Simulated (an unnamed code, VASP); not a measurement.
Two plane-wave programs on Ge

The input INCAR:

```
PREC     = Accurate       # precision mode
ENCUT    = 520            # plane-wave cutoff, eV
EDIFF    = 1E-6           # SCF threshold, eV
ISMEAR   = 0              # smearing method
SIGMA    = 0.15           # smearing width, eV
LREAL    = False          # projectors in reciprocal space
LASPH    = True           # aspherical terms in the spheres
NELM     = 80             # most SCF steps
ALGO     = Normal         # electronic algorithm
ISIF     = 2              # what is computed and relaxed
LWAVE    = False          # write WAVECAR
LCHARG   = False          # write CHGCAR
GGA      = PS             # functional
NBANDS   = 21             # bands
```

Contents of KPOINTS:

```
regular mesh
0
Gamma
  12 12 8
```

POSCAR

```
Ge
1.0
   -0.0459885578      0.0099959818     -2.6662252170
    2.7733763363      0.0089436615      0.0481200059
   -0.0162978987     -5.0943092877      0.0190597675
Ge
2
Direct
   -0.0221282367      0.5002130015      0.0083524732
    0.0221282367     -0.0002130015      0.4916475268
```

Input for the unnamed code:

```yaml
crystal:
  lattice:
    - [-0.0459885578, 0.0099959818, -2.666225217]
    - [2.7733763363, 0.0089436615, 0.0481200059]
    - [-0.0162978987, -5.0943092877, 0.0190597675]
  atoms:
    - { symbol: Ge, position: [-0.0221282367, 0.5002130015, 0.0083524732] }
    - { symbol: Ge, position: [0.0221282367, -0.0002130015, 0.4916475268] }
basis:
  ecutwfc: 420
kpoints:
  mp_grid: { grid: [12, 12, 8] }
hamiltonian:
  xc: pbesol
scf:
  occupations: { method: gaussian, width: 0.15 }
output:
  forces: true
  stress: true
  eigenvalues: true
```

Change from the starting cell: all atoms moved at random, sigma 0.1 Å a component, cell strained at random, sigma 0.01.

Alike in both runs: task single point; functional PBEsol; k mesh 12 × 12 × 8; occupations gaussian, width 0.15 eV; no spin polarisation.

```csv
,VASP,unnamed code
version,VASP 6.6.1,unnamed code
potentials or method,"VASP PAW PBE potentials, release 64 (Ge_d)","scalar-relativistic, plane waves, PAW"
plane-wave cutoff (eV),520,420
valence electrons in the cell,28,28
```

The unnamed code gave:

```
gap on the k mesh at the Fermi level (eV)                     : none
pressure (GPa)                                                : -1.2
traceless stress, the component that is largest in VASP (GPa) : -2.41
rms of the force components (eV/Å)                            : 0.113
```

Q: What did VASP give for the same quantities?

A: gap on the k mesh at the Fermi level (eV): none; pressure (GPa): -1.3; traceless stress, the component that is largest in VASP (GPa): -2.39; rms of the force components (eV/Å): 0.114.

VASP's potentials were made for PBE, not for PBEsol. Atom by atom the forces differ by 0.001 eV/Å (rms over components). A gap of «none» marks a metal or a gap that the smearing closes.

How long it took:

- unnamed code: 18 s of wall time on 1 thread of a virtual AMD Turin (Zen 5), started by `dft run input.yaml --threads 1 --pin off --max-ram 2560MiB --backend cpu --events-out ev --progress --plain --runs-dir out`.

Each time is that of a single run on a shared host, so it is rough. A time includes anything else that the run computed. The unnamed code was a development build.
